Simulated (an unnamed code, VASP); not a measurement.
This is a calculation of CdS for the unnamed code.

The input input.yaml:

```yaml
crystal:
  lattice:
    - [0.0, 2.9165, 2.9165]
    - [2.9165, 0.0, 2.9165]
    - [2.9165, 2.9165, 0.0]
  atoms:
    - { symbol: Cd, position: [0.0, 0.0, 0.0] }
    - { symbol: S, position: [0.75, 0.75, 0.75] }
kpoints:
  mp_grid: { grid: [8, 8, 8] }
scf:
  occupations: { method: fermi_dirac, width: 0.05 }
hamiltonian:
  xc: blyp
  dispersion: d4
  pseudopotentials: { kind: all_electron, lapw: { basis_error: 0.001 } }
output:
  forces: true
  stress: true
relax:
  f_tol: 0.01
  max_steps: 60
  cell: {}
```

Potentials or basis: all-electron LAPW, scalar-relativistic.

Launch:

```sh
$ dft run input.yaml --threads 1 --pin off --max-ram 3072MiB --backend cpu --events-out ev --progress --plain --runs-dir out
```

**Question.** Set up the same calculation for VASP 6.6.1. Potentials there: VASP PAW PBE potentials, release 64 (Cd, S).

**Answer.** As run (the cutoff follows the program's own potentials):

INCAR

```
SYSTEM = CdS
PREC = Accurate
ENCUT = 600
EDIFF = 1E-6
ISMEAR = -1
SIGMA = 0.05
LREAL = .FALSE.
LASPH = .TRUE.
NELM = 80
ALGO = Normal
ISIF = 3
LWAVE = .FALSE.
LCHARG = .FALSE.
GGA = B5
ALDAX = 1.0
AGGAX = 1.0
AGGAC = 1.0
ALDAC = 0.0
IVDW = 13
VDW_S6 = 1.0
VDW_S8 = 2.34076671
VDW_A1 = 0.44488865
VDW_A2 = 4.0933009
IBRION = 2
NSW = 80
EDIFFG = -0.01
```

The input KPOINTS:

```
Automatic mesh
0
G
  8 8 8
  0 0 0
```

The input POSCAR:

```
CdS
1.0
    0.0000000000      2.9165000000      2.9165000000
    2.9165000000      0.0000000000      2.9165000000
    2.9165000000      2.9165000000      0.0000000000
Cd S
1 1
Direct
    0.0000000000      0.0000000000      0.0000000000
    0.7500000000      0.7500000000      0.7500000000
```

Potentials or basis: VASP PAW PBE potentials, release 64 (Cd, S).

The run is started by

```sh
$ cat potpaw_PBE.64/Cd/POTCAR potpaw_PBE.64/S/POTCAR > POTCAR
$ mpirun -np 1 vasp_std > vasp.out
```

Both were run:

|  | VASP | unnamed code | unnamed code less VASP |
| --- | --- | --- | --- |
| relaxed volume (Å³/atom) | 25.68 | 25.52 | -0.156 |
| relaxed length of the cell vector where the two differ most in proportion (Å) | 4.172 | 4.164 | -0.0085 |

VASP's potentials were made for PBE, not for BLYP. The unnamed code ran all-electron here, and VASP with PAW potentials.

How long it took:

|  | unnamed code | VASP |
| --- | --- | --- |
| wall time | 21 s | not given |
| run on | 1 thread | 1 core |
| processor | Arm Neoverse V2 | Intel Xeon Platinum 8375C (Ice Lake) |
| launch command | `dft run input.yaml --threads 1 --pin off --max-ram 3072MiB --backend cpu --events-out ev --progress --plain --runs-dir out` | `mpirun -np 1 vasp_std > vasp.out` |

Each time is that of a single run on a shared host, so it is rough. The unnamed code's time covers its whole relaxation, of 4 steps. The unnamed code was a development build. These times show the scale of the cost.
